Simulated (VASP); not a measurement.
A run of VASP 6.6.1:

File INCAR:

```
ALGO = Normal
EDIFF = 1E-6
ENCUT = 520
GGA = PE
ISIF = 2
ISMEAR = 0
LASPH = T
LCHARG = F
LREAL = F
LWAVE = F
NBANDS = 27
NELM = 100
PREC = Accurate
SIGMA = 0.019000000000000003
```

Contents of KPOINTS:

```
k-points
0
Gamma
  8 8 8
```

File POSCAR:

```
InSe
1.0
    2.0000000000      1.1547005384      8.4400000000
   -2.0000000000      1.1547005384      8.4400000000
    0.0000000000     -2.3094010768      8.4400000000
In Se
2 2
Direct
    0.8886000000      0.8886000000      0.8886000000
    0.0000000000      0.0000000000      0.0000000000
    0.1719000000      0.1719000000      0.1719000000
    0.3835000000      0.3835000000      0.3835000000
```

Potentials or basis: VASP PAW PBE potentials, release 64 (In_d, Se).

Launch:

```sh
$ cat potpaw_PBE.64/In_d/POTCAR potpaw_PBE.64/Se/POTCAR > POTCAR
$ mpirun -np 1 vasp_std > vasp.out
```

Hardware: 1 thread of Intel(R) Xeon(R) 6975P-C (Granite Rapids), with other jobs on the host.

Question: Estimate the wall time of this run.

Answer: It took 9.5 min on 1 thread of Intel(R) Xeon(R) 6975P-C (Granite Rapids), with other jobs on the host, peak memory 0.74 GiB. Counts: scf iterations 14, k points 65.
